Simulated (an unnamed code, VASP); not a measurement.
**KTaO3: VASP beside the unnamed code**

```
K Ta O
1.0
     3.99013    0.00000    0.00000
     0.00000    3.99013    0.00000
     0.00000    0.00000    3.83053
K Ta O
1 1 3
Direct
  0.00000 0.00000 0.00000
  0.50000 0.50000 0.50000
  0.50000 0.50000 0.00000
  0.50000 0.00000 0.50000
  0.00000 0.50000 0.50000
```

Change from the starting cell: uniaxial z strain -4.0%.

Alike in both runs: task single point; functional r2SCAN; k mesh 6 × 6 × 6; no spin polarisation.

|  | VASP | unnamed code |
| --- | --- | --- |
| version | VASP 6.6.1 | unnamed code |
| potentials or method | VASP PAW PBE potentials, release 64 (K_sv, Ta_sv_GW, O) | plane waves, PAW |
| plane-wave cutoff (eV) | 770 | 500 |
| occupations | gaussian, width 0.01 eV | fixed |
| valence electrons in the cell | 40 | 40 |

|  | VASP | unnamed code | unnamed code less VASP |
| --- | --- | --- | --- |
| gap on the k mesh at the Fermi level (eV) | 2.63 | 2.64 | +0.011 |
| pressure (GPa) | 10.4 | 10.1 | -0.34 |
| traceless stress, the component that is largest in VASP (GPa) | 13.04 | 12.81 | -0.229 |

VASP's potentials were made for PBE, not for r2SCAN.

Spin-orbit coupling is off throughout.

How long it took:

|  | VASP | unnamed code |
| --- | --- | --- |
| wall time | not given | 3.8 s |
| run on | 1 core | 2 threads |
| processor | Intel Xeon 6975P-C (Granite Rapids) | AMD EPYC 7R13 (Zen 3) |
| launch command | `mpirun -np 1 vasp_std > vasp.out` | `dft run input.yaml --threads 2 --pin off --max-ram 28569MiB --backend cpu --events-out ev --progress --plain --runs-dir out` |

Each run was timed once on a shared host, so it is rough. A run may also have computed things that aren't shown. The unnamed code was a development build.
